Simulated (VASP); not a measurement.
# MoSeS (v_r2.b) in VASP: single point with PBEsol+D3(BJ)

Aim: the single point of MoSeS (v_r2.b) with PBEsol+D3(BJ).

All numbers are computed with VASP 6.6.1; they aren't measurements. Logs are shortened: lines on timing, memory, paths and dates and some standing lists are left out, and cuts for length are marked.

**1. The cell of the first run**

The cell holds a slab with vacuum, 3 atoms: a = 3.208 Å, b = 3.208 Å, c = 24.760 Å, α = 90.00°, β = 90.00°, γ = 120.00°.

**2. Single point, PBEsol+D3(BJ)**

Input file INCAR:

```
SYSTEM = MoSeS
PREC = Accurate ; ENCUT = 400
EDIFF = 1E-6 ; ISMEAR = 0
SIGMA = 0.04 ; LREAL = .False.
LASPH = .True. ; NELM = 120
ALGO = Normal ; ISIF = 2
LWAVE = .False. ; LCHARG = .False.
LDIPOL = .True. ; IDIPOL = 3
DIPOL = 0.5 0.5 0.636 ; GGA = PS
IVDW = 12 ; NBANDS = 20
GGA_COMPAT = .False. ; NELMDL = -8
```

Input file KPOINTS:

```
Automatic mesh
0
Gamma
  12 12 1
  0 0 0
```

Input file POSCAR:

```
MoSeS
1.0
    3.2080239989      0.0000000000      0.0000000000
   -1.6040119995      2.7782302790      0.0000000000
    0.0000000000      0.0000000000     24.7600000000
S Mo Se
1 1 1
Direct
    0.6666666667      0.3333333333      0.5725087881
    0.3333333333      0.6666666667      0.6337369633
    0.6666666667      0.3333333333      0.7020709455
```

Potentials or basis: VASP PAW PBE potentials, release 64 (S, Mo_sv, Se).

Command:

```
cat potpaw_PBE.64/S/POTCAR potpaw_PBE.64/Mo_sv/POTCAR potpaw_PBE.64/Se/POTCAR > POTCAR
mpirun -np 1 vasp_std > vasp.out
```

OUTCAR:

```text
SYSTEM = MoSeS
   PREC = Accurate
   ENCUT = 400
   EDIFF = 1E-6
   ISMEAR = 0
   LREAL = .False.
   LASPH = .True.
   NELM = 120
   ISIF = 2
   GGA = PS
   IVDW = 12
   NELMDL = -8
 IVDW          = 12

 ion  position               nearest neighbor table
   1  0.667  0.333  0.573-   2 2.39   2 2.39   2 2.39
   2  0.333  0.667  0.634-   1 2.39   1 2.39   1 2.39   3 2.51   3 2.51   3 2.51
   3  0.667  0.333  0.702-   2 2.51   2 2.51   2 2.51

  LATTYP: Found a hexagonal cell.
 ALAT       =     3.2080239989
 C/A-ratio  =     7.7181467497

  Lattice vectors:

 A1 = (   3.2080239989,   0.0000000000,   0.0000000000)
 A2 = (  -1.6040119995,   2.7782302790,   0.0000000000)
 A3 = (   0.0000000000,   0.0000000000,  24.7600000000)

Analysis of symmetry for initial positions (statically):
=====================================================================
 Subroutine PRICEL returns:
 Original cell was already a primitive cell.

 Routine SETGRP: Setting up the symmetry group for a
 hexagonal supercell.

 Subroutine GETGRP returns: Found  6 space group operations
 (whereof  6 operations were pure point group operations)
 out of a pool of 24 trial point group operations.

The static configuration has the point symmetry C_3v.

Analysis of symmetry for dynamics (positions and initial velocities):
=====================================================================
 Subroutine PRICEL returns:
 Original cell was already a primitive cell.

 Routine SETGRP: Setting up the symmetry group for a
 hexagonal supercell.

 Subroutine GETGRP returns: Found  6 space group operations
 (whereof  6 operations were pure point group operations)
 out of a pool of 24 trial point group operations.

The dynamic configuration has the point symmetry C_3v.

 Subroutine INISYM returns: Found  6 space group operations
 (whereof  6 operations are pure point group operations),
 and found     1 'primitive' translations

----------------------------------------------------------------------------------------

                                     Primitive cell

  volume of cell :     220.6767

  direct lattice vectors                    reciprocal lattice vectors
     3.208023999  0.000000000  0.000000000     0.311718366  0.179970683  0.000000000
    -1.604011999  2.778230279  0.000000000     0.000000000  0.359941365  0.000000000
     0.000000000  0.000000000 24.760000000     0.000000000  0.000000000  0.040387722

  length of vectors
     3.208023999  3.208023999 24.760000000     0.359941365  0.359941365  0.040387722

  position of ions in fractional coordinates (direct lattice)
     0.666666667  0.333333333  0.572508788
     0.333333333  0.666666667  0.633736963
     0.666666667  0.333333333  0.702070945

  ion indices of the primitive-cell ions
   primitive index   ion index
                 1           1
                 2           2
                 3           3

----------------------------------------------------------------------------------------

 KPOINTS: Automatic mesh

Automatic generation of k-mesh.
 Grid dimensions read from file:
 generate k-points for:   12   12    1

 Generating k-lattice:

  Cartesian coordinates                     Fractional coordinates (reciprocal lattice)
     0.025976531  0.014997557  0.000000000     0.083333333  0.000000000  0.000000000
     0.000000000  0.029995114  0.000000000     0.000000000  0.083333333  0.000000000
     0.000000000  0.000000000  0.040387722     0.000000000  0.000000000  1.000000000

  Length of vectors
     0.029995114  0.029995114  0.040387722

  Shift w.r.t. Gamma in fractional coordinates (k-lattice)
     0.000000000  0.000000000  0.000000000

 Subroutine IBZKPT returns following result:
 ===========================================

 Found     19 irreducible k-points:

 Following reciprocal coordinates:
            Coordinates               Weight
  0.000000  0.000000  0.000000      1.000000
  0.083333  0.000000  0.000000      6.000000
  0.166667  0.000000  0.000000      6.000000
  0.250000  0.000000  0.000000      6.000000
  0.333333 -0.000000  0.000000      6.000000
  0.416667  0.000000  0.000000      6.000000
[... 11 lines left out ...]
  0.333333  0.250000  0.000000     12.000000
  0.333333  0.333333  0.000000      2.000000
   k-points           NKPTS =     19   k-points in BZ     NKDIM =     19   number of bands    NBANDS=     20
   number of dos      NEDOS =    301   number of ions     NIONS =      3
   total plane-waves  NPLWV =  93312
   dimension x,y,z NGX =    24 NGY =   24 NGZ =  162
   dimension x,y,z NGXF=    48 NGYF=   48 NGZF=  324
   ions per type =               1   1   1
   NGX,Y,Z   is equivalent  to a cutoff of  12.44, 12.44, 10.88 a.u.
   NGXF,Y,Z  is equivalent  to a cutoff of  24.87, 24.87, 21.75 a.u.
 SYSTEM =  MoSeS
   PREC   = accura    normal or accurate (medium, high low for compatibility)
   ISTART =      0    job   : 0-new  1-cont  2-samecut
   ICHARG =      2    charge: 1-file 2-atom 10-const
   ISPIN  =      1    spin polarized calculation?
   LNONCOLLINEAR =      F non collinear calculations
   LSORBIT =      F    spin-orbit coupling
   LASPH  =      T    aspherical Exc in radial PAW
   ENCUT  =  400.0 eV  29.40 Ry    5.42 a.u.   5.23  5.23 40.38*2*pi/ulx,y,z
   NELM   =    120;   NELMIN=  2; NELMDL= -8     # of ELM steps
   EDIFF  = 0.1E-05   stopping-criterion for ELM
   LREAL  =      F    real-space projection
   EDIFFG = 0.1E-04   stopping-criterion for IOM
   NSW    =      0    number of steps for IOM
   IBRION =     -1    ionic relax: 0-MD 1-quasi-New 2-CG
   NFREE  =      0    steps in history (QN), initial steepest desc. (CG)
   ISIF   =      2    stress and relaxation
   ISYM   =      2    0-nonsym 1-usesym 2-fastsym
   POTIM  = 0.5000    time-step for ionic-motion
   TEBEG  =    0.0;   TEEND  =   0.0 temperature during run
   PSTRESS=    0.0 pullay stress
   NELECT =      26.0000    total number of electrons
   NUPDOWN=      -1.0000    fix difference up-down
   EMIN   =  10.00;   EMAX   =-10.00  energy-range for DOS
   EFERMI =   0.00;   METHOD = LEGACY
   ISMEAR =     0;   SIGMA  =   0.04  broadening in eV -4-tet -1-fermi 0-gaus
   EFERMI_NEDOS =   21; number of points for ismear=-14 and -15
   IALGO  =     38    algorithm
   IMIX   =      4    mixing-type and parameters
     AMIX     =   0.40;   BMIX     =  1.00
     AMIX_MAG =   1.60;   BMIX_MAG =  1.00
  volume/ion in A,a.u.               =      73.56       496.40
  Fermi-wavevector in a.u.,A,eV,Ry     =   0.802565  1.516629  8.763666  0.644111
  Thomas-Fermi vector in A             =   1.910267
   LORBIT       =      0    0 simple, 1 ext, 2 COOP (PROOUT), +10 PAW based schemes
   GGA     = PS    functional components
   LHFCALC =     F    Hartree Fock is set to
   AEXX    =    0.0000 exact exchange contribution
   IVDW    =    12    specifies the selected vdW correction
   LEPSILON=     F    determine dielectric tensor
   LRPA    =     F    only Hartree local field effects (RPA)
 non-spin polarized calculation
 Gauss-broadening in eV      SIGMA  =   0.04
  energy-cutoff  :      400.00
  volume of cell :      220.68
 maximum number of plane-waves:      4032
 NGX is ok and might be reduce to    24
   NGX = 11   NGY = 11   NGZ = 81

 dipolmoment           0.000000      0.000000      0.000020 electrons x Angstroem

 number of electron      25.9999998 magnetization

 dipolmoment           0.000000      0.000000     -0.034712 electrons x Angstroem

 Free energy of the ion-electron system (eV)
  ---------------------------------------------------
  ext. energy  EPLUGINS =         0.00000000
  ---------------------------------------------------
  free energy    TOTEN  =       -22.47943399 eV

  energy without entropy =      -22.47943399  energy(sigma->0) =      -22.47943399

 E-fermi :  -2.4111     XC(G=0):  -3.1926

 val. band max:       -2.5958062631   @ k =   0.3333   0.3333   0.0000
 cond. band min:      -0.9176530917   @ k =   0.3333   0.3333   0.0000
 fundamental gap:      1.6781531715
 Fermi energy:        -2.4111455776

 k-point     1 :       0.0000    0.0000    0.0000
  band No.  band energies     occupation
      1     -63.2466      2.00000
      2     -37.4636      2.00000
      3     -37.2286      2.00000
      4     -37.2286      2.00000
      5     -16.9548      2.00000
      6     -15.5704      2.00000
[... 12 lines left out ...]
     19       3.0760      0.00000
     20       3.1200      0.00000

 k-point     2 :       0.0833    0.0000    0.0000
  band No.  band energies     occupation
      1     -63.2442      2.00000
      2     -37.4587      2.00000
      3     -37.2528      2.00000
      4     -37.2340      2.00000
      5     -16.8509      2.00000
      6     -15.5201      2.00000
[... 12 lines left out ...]
     19       3.2435      0.00000
     20       3.2770      0.00000

 k-point     3 :       0.1667    0.0000    0.0000
  band No.  band energies     occupation
      1     -63.2379      2.00000
      2     -37.4453      2.00000
      3     -37.3183      2.00000
      4     -37.2490      2.00000
      5     -16.5536      2.00000
      6     -15.3769      2.00000
[... 12 lines left out ...]
     19       3.6406      0.00000
     20       3.6945      0.00000

 k-point     4 :       0.2500    0.0000    0.0000
  band No.  band energies     occupation
      1     -63.2293      2.00000
      2     -37.4272      2.00000
      3     -37.4066      2.00000
      4     -37.2694      2.00000
      5     -16.1084      2.00000
      6     -15.1658      2.00000
[... 12 lines left out ...]
     19       4.2306      0.00000
     20       4.3393      0.00000

 k-point     5 :       0.3333   -0.0000    0.0000
  band No.  band energies     occupation
      1     -63.2206      2.00000
      2     -37.4938      2.00000
      3     -37.4087      2.00000
      4     -37.2898      2.00000
      5     -15.6006      2.00000
      6     -14.9313      2.00000
[... 12 lines left out ...]
     19       4.8449      0.00000
     20       5.0652      0.00000

 k-point     6 :       0.4167    0.0000    0.0000
  band No.  band energies     occupation
      1     -63.2142      2.00000
      2     -37.5568      2.00000
      3     -37.3952      2.00000
      4     -37.3046      2.00000
      5     -15.1721      2.00000
      6     -14.7371      2.00000
[... 12 lines left out ...]
     19       4.9197      0.00000
     20       5.1225      0.00000

 k-point     7 :       0.5000    0.0000    0.0000
  band No.  band energies     occupation
      1     -63.2119      2.00000
      2     -37.5797      2.00000
      3     -37.3903      2.00000
      4     -37.3099      2.00000
      5     -15.0004      2.00000
      6     -14.6575      2.00000
[... 12 lines left out ...]
     19       5.1203      0.00000
     20       5.3841      0.00000
[... 162 lines left out ...]
 k-point    15 :       0.3333    0.1667    0.0000
  band No.  band energies     occupation
      1     -63.2119      2.00000
      2     -37.5359      2.00000
      3     -37.3903      2.00000
      4     -37.3552      2.00000
      5     -15.0244      2.00000
      6     -14.6495      2.00000
[... 12 lines left out ...]
     19       5.5599      0.00000
     20       6.1058      0.00000

 k-point    16 :       0.4167    0.1667    0.0000
  band No.  band energies     occupation
      1     -63.2099      2.00000
      2     -37.5511      2.00000
      3     -37.3860      2.00000
      4     -37.3647      2.00000
      5     -14.8750      2.00000
      6     -14.5744      2.00000
[... 12 lines left out ...]
     19       6.0846      0.00000
     20       6.5518      0.00000

 k-point    17 :       0.2500    0.2500    0.0000
  band No.  band energies     occupation
      1     -63.2119      2.00000
      2     -37.5152      2.00000
      3     -37.3903      2.00000
      4     -37.3763      2.00000
      5     -15.0324      2.00000
      6     -14.6467      2.00000
[... 12 lines left out ...]
     19       5.5229      0.00000
     20       5.9082      0.00000

 k-point    18 :       0.3333    0.2500    0.0000
  band No.  band energies     occupation
      1     -63.2087      2.00000
      2     -37.5196      2.00000
      3     -37.4113      2.00000
      4     -37.3836      2.00000
      5     -14.8022      2.00000
      6     -14.5244      2.00000
[... 12 lines left out ...]
     19       5.3650      0.00000
     20       6.4945      0.00000

 k-point    19 :       0.3333    0.3333    0.0000
  band No.  band energies     occupation
      1     -63.2076      2.00000
      2     -37.4938      2.00000
      3     -37.4517      2.00000
      4     -37.3812      2.00000
      5     -14.7203      2.00000
      6     -14.4742      2.00000
[... 12 lines left out ...]
     19       4.6186      0.00000
     20       6.8740      0.00000

------------------------ aborting loop because EDIFF is reached ----------------------------------------

 vacuum level on the upper side and lower side of the slab       (xc-potential included)        -0.351         0.336

 Edisp (eV)   -0.79594

 E8    (eV) :    -0.5330

  FORCE on cell =-STRESS in cart. coord.  units (eV):
  Direction    XX          YY          ZZ          XY          YZ          ZX
  --------------------------------------------------------------------------------------
  -------------------------------------------------------------------------------------
  Total      -0.88773    -0.88773     0.09423     0.00000     0.00000     0.00000
  in kB      -6.44515    -6.44515     0.68410     0.00000     0.00000     0.00000
  external pressure =       -4.07 kB  Pullay stress =        0.00 kB

 VOLUME and BASIS-vectors are now :
 -----------------------------------------------------------------------------
  energy-cutoff  :      400.00
  volume of cell :      220.68
      direct lattice vectors                 reciprocal lattice vectors
     3.208023999  0.000000000  0.000000000     0.311718366  0.179970683  0.000000000
    -1.604011999  2.778230279  0.000000000     0.000000000  0.359941365  0.000000000
     0.000000000  0.000000000 24.760000000     0.000000000  0.000000000  0.040387722

 POSITION                                       TOTAL-FORCE (eV/Angst)
 -----------------------------------------------------------------------------------
      1.60401      0.92608     14.17532         0.000000      0.000000     -0.073446
     -0.00000      1.85215     15.69133        -0.000000      0.000000      0.014632
      1.60401      0.92608     17.38328         0.000000     -0.000000      0.058814
 -----------------------------------------------------------------------------------
    total drift:                                0.000000     -0.000000     -0.000407

  FREE ENERGIE OF THE ION-ELECTRON SYSTEM (eV)
  ---------------------------------------------------
  free  energy   TOTEN  =       -23.2753710309 eV

  energy  without entropy=      -23.2753710309  energy(sigma->0) =      -23.27537103

 vacuum level on the upper side and lower side of the slab         2.730         3.435
```

Wall time 2.1 min (1 thread of Intel Xeon 6975P-C, shared host); peak memory 0.3 GiB.

What came out:

```yaml
Free_energy: -23.2754 eV
Largest_force: 0.073 eV/Å
Band_gap_on_the_k_mesh: 1.68 eV, direct
Dispersion_energy_per_atom: -0.265 eV
```

Forces on the atoms (eV/Å):
```
S    0.000  0.000 -0.073
Mo   0.000  0.000  0.015
Se   0.000  0.000  0.059
```

Levels at points of the mesh, in eV from the valence-band top:
| k point | band 9 | band 10 | band 11 | band 12 | band 13 | band 14 | band 15 | band 16 | band 17 | band 18 |
| --- | --- | --- | --- | --- | --- | --- | --- | --- | --- | --- |
| (0.00, 0.00, 0.00) | -2.50 | -1.95 | -1.18 | -1.18 | -0.03 | 2.96 | 2.96 | 3.34 | 3.34 | 4.89 |
| (0.50, 0.00, 0.00) | -3.98 | -3.02 | -1.89 | -0.68 | -0.63 | 2.23 | 2.65 | 3.81 | 4.39 | 5.90 |

Caveat: the PAW data sets were made with another functional, which shifts forces and pressure a little.
